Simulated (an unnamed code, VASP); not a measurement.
# CdF2: VASP beside the unnamed code

```xyz
6
Lattice="3.3372 0.0599 -0.0080 -1.6167 2.7863 0.0799 -0.0241 0.2651 10.3423" Properties=species:S:1:pos:R:3 pbc="T T T"
Cd    0.0444    1.8923    2.6076
Cd    1.7216    1.1924    7.7038
F     0.0243    2.0081    6.5554
F     1.6612    1.0668    1.3590
F     0.0235    2.1523    9.0593
F     1.6140    1.0219    3.9575
```

Change from the starting cell: 2H molybdenite type (P6_3/mmc, No. 194); cell x1, atoms moved at random (sigma 0.05 Å) and cell strained at random (1.5 %), then relaxed without symmetry.

Alike in both runs: task relaxation of cell and atoms; functional PBE; k mesh 6 × 6 × 2; occupations gaussian, width 0.1 eV; no spin polarisation.

|  | VASP | unnamed code |
| --- | --- | --- |
| version | VASP 6.6.1 | unnamed code |
| potentials or method | VASP PAW PBE potentials, release 64 (Cd, F) | scalar-relativistic, plane waves, PAW |
| plane-wave cutoff (eV) | 600 | 420 |
| valence electrons in the cell | 52 | 68 |

|  | VASP | unnamed code | unnamed code less VASP |
| --- | --- | --- | --- |
| gap on the k mesh at the Fermi level, each at its own relaxed structure (eV) | 2.30 | 2.47 | +0.170 |
| relaxed volume (Å³/atom) | 16.02 | 16.53 | +0.514 |
| relaxed length of the cell vector where the two differ most in proportion (Å) | 9.794 | 10.210 | +0.4156 |

VASP's potentials hold 52 valence electrons a cell and the unnamed code's 68, so a difference there can come from the potentials and not from the codes.

Time and hardware:

|  | VASP | unnamed code |
| --- | --- | --- |
| wall time | not given | 107 s |
| run on | 1 core | 1 thread |
| processor | Intel Xeon 6975P-C (Granite Rapids) | Arm Neoverse V2 |
| launch command | `mpirun -np 1 vasp_std > vasp.out` | `dft run input.yaml --threads 1 --pin off --max-ram 2560MiB --backend cpu --events-out ev --progress --plain --runs-dir out` |

Each run was timed once on a shared host, so it is rough. The unnamed code's time covers its whole relaxation, of 8 steps. The unnamed code was a development build. These times show the scale of the cost.
